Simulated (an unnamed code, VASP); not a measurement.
# One calculation of K2MgGaC6N6, two programs

```xyz
16
Lattice="0.0000 5.4607 5.4607 5.4607 0.0000 5.4607 5.4607 5.4607 0.0000" Properties=species:S:1:pos:R:3 pbc="T T T"
K     2.7303    2.7303    2.7303
K     8.1910    8.1910    8.1910
Mg    5.4607    5.4607    5.4607
Ga    0.0000    0.0000    0.0000
C     2.1366    5.4607    5.4607
C     5.4607    2.1366    5.4607
C     5.4607    5.4607    2.1366
C     8.7847    5.4607    5.4607
C     5.4607    8.7847    5.4607
C     5.4607    5.4607    8.7847
N     3.3106    5.4607    5.4607
N     5.4607    3.3106    5.4607
N     5.4607    5.4607    3.3106
N     7.6107    5.4607    5.4607
N     5.4607    7.6107    5.4607
N     5.4607    5.4607    7.6107
```

Alike in both runs: functional PBE; k mesh 4 × 4 × 4; occupations gaussian, width 0.1 eV; no spin polarisation.

The unnamed code relaxed the structure, and its values are those at the end. VASP's run is a single point on that final structure, the one shown.

|  | VASP | unnamed code |
| --- | --- | --- |
| version | VASP 6.6.1 | unnamed code |
| potentials or method | VASP PAW PBE potentials, release 64 (K_sv, Mg_sv, Ga_d, C, N) | scalar-relativistic, plane waves, PAW |
| plane-wave cutoff (eV) | 840 | 420 |
| valence electrons in the cell | 95 | 95 |

The unnamed code gave:

```
gap on the k mesh at the Fermi level (eV) : none
pressure (GPa)                            : 0.0
rms of the force components (eV/Å)        : 0.000
```

Q: What did VASP give for the same quantities?

A: gap on the k mesh at the Fermi level (eV): none; pressure (GPa): 0.4; rms of the force components (eV/Å): 0.180.

A gap of «none» marks a metal or a gap that the smearing closes. One of these differences is far larger than is usual between the two programs; its cause wasn't traced.

Noted on VASP's run: the standard files for N, O and F lose accuracy on very short bonds.

Run times:

- unnamed code: 251 s of wall time on 1 thread of an Arm Neoverse N1, started by `dft run input.yaml --threads 1 --pin off --max-ram 2560MiB --backend cpu --events-out ev --progress --plain --runs-dir out`.

Each run was timed once on a shared host, so it is rough. The unnamed code's time covers its whole relaxation, of 11 steps. The unnamed code was a development build.
